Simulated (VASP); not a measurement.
Ca, 2 atoms in the cell. Symmetry: Cmcm, No. 63, orthorhombic system. The conventional cell has a = 3.943 Å, b = 6.791 Å, c = 6.509 Å, α = 90.00°, β = 90.00°, γ = 90.00°. Ca (site symmetry m2m) has 12 Ca at 3.93 to 3.98 Å within 5.2 Å. 

| Quantity | Value |
| --- | --- |
| Program | VASP 6.6.1 |
| Task | relaxation of cell and atoms |
| Functional | PBEsol |
| Dispersion | D4 |
| Potentials or basis | VASP PAW PBE potentials, release 64 (Ca_sv) |
| Cutoff | 500 eV |
| k mesh | 5 × 5 × 3 |
| Occupations | gaussian, width 0.1 eV |
| Spin | no spin polarisation |
| Target pressure | 5 GPa |
| Dipole correction | no |
| Further INCAR settings | ALGO = Normal; EDIFF = 1e-07; IBRION = 2; EDIFFG = -0.01; NSW = 80; ISIF = 3 |

Potentials or basis: VASP PAW PBE potentials, release 64 (Ca_sv).

Command:

```sh
$ cat potpaw_PBE.64/Ca_sv/POTCAR > POTCAR
$ mpirun -np 1 vasp_std > vasp.out
```

Hardware: 1 thread of Intel Xeon 8481C (shared host).

Q: How long does it take, and how much memory?

A: It took 120 s on 1 thread of Intel Xeon 8481C (shared host), peak memory 0.21 GiB. Counts: scf iterations 73, k points 18, ion steps 8.
